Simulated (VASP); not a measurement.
Here is a VASP 6.6.1 calculation.

INCAR

```
SYSTEM = Si16O
PREC = Accurate ; ENCUT = 520
EDIFF = 1E-6 ; ISMEAR = -5
SIGMA = 0.02 ; LREAL = Auto
LASPH = .True. ; NELM = 150
ALGO = Normal ; ISIF = 2
LWAVE = .False. ; LCHARG = .True.
ISPIN = 2 ; MAGMOM = 0.077 0.077 0 0.077 0.077 0 0.077 0.077 0.077 0.077 0 0.077 0.077 0 0.077 0.077 0.077
LORBIT = 11 ; GGA = PE
IVDW = 12 ; LELF = .True.
LVHAR = .True. ; NBANDS = 53
NELECT = 71.0
```

Contents of KPOINTS:

```
regular mesh
0
Gamma
  5 4 4
  0 0 0
```

The input POSCAR:

```
Si16O
1.0
    0.0000000000      0.0000000000      6.3650227274
    7.7025612697      0.0000000001      0.0000000000
   -3.8512806349      6.6706137337      0.0000000000
Si O
16 1
Direct
    0.0669430868      0.1614972347      0.3229944693
    0.0669430868      0.1614972347      0.8385027653
    0.0641478481      0.6666666667      0.3333333333
    0.0669430868      0.6770055307      0.8385027653
    0.5653014661      0.3366890932      0.1683445466
    0.5652995200      0.3333333333      0.6666666667
    0.5653014661      0.8316554534      0.1683445466
    0.5653014661      0.8316554534      0.6633109068
    0.4330569132      0.1614972347      0.3229944693
    0.4330569132      0.1614972347      0.8385027653
    0.4358521519      0.6666666667      0.3333333333
    0.4330569132      0.6770055307      0.8385027653
    0.9346985339      0.3366890932      0.1683445466
    0.9347004800      0.3333333333      0.6666666667
    0.9346985339      0.8316554534      0.1683445466
    0.9346985339      0.8316554534      0.6633109068
    0.2500000000      0.0000000000      0.0000000000
```

Potentials or basis: VASP PAW PBE potentials, release 64 (Si, O).

Run with:

```console
$ cat potpaw_PBE.64/Si/POTCAR potpaw_PBE.64/O/POTCAR > POTCAR
$ mpirun -np 1 vasp_std > vasp.out
```

Question: Estimate the net moment.

Answer: 0.00 μB per cell.

Question: Predict the largest force.

Answer: 0.022 eV/Å.

Question: What does it give for the dispersion energy per atom?

Answer: -0.302 eV.

Forces in eV/Å, atoms in the order of the input:
```
Si   0.000 -0.003 -0.022
Si  -0.003  0.001 -0.022
Si   0.000  0.000  0.006
Si   0.003  0.001 -0.022
Si  -0.011 -0.007 -0.002
Si   0.000  0.000 -0.004
Si   0.011 -0.007 -0.002
Si   0.000  0.013 -0.002
Si   0.000 -0.003  0.022
Si  -0.003  0.001  0.022
Si   0.000  0.000 -0.006
Si   0.003  0.001  0.022
Si  -0.011 -0.007  0.002
Si   0.000  0.000  0.004
Si   0.011 -0.007  0.002
Si   0.000  0.013  0.002
O    0.000  0.000  0.000
```

Caveat: the cell carries a net charge on a neutralising background, which shifts energy and pressure; three body term missing; tetrahedron occupations give inexact forces and stress in metals.

Cost: the PBE+D3(BJ) single point behind this (17 atoms in its input) needed 16 min of wall time on one MPI rank of AMD EPYC 7R43 (Zen 3). The host was shared with other jobs, which can slow a run.
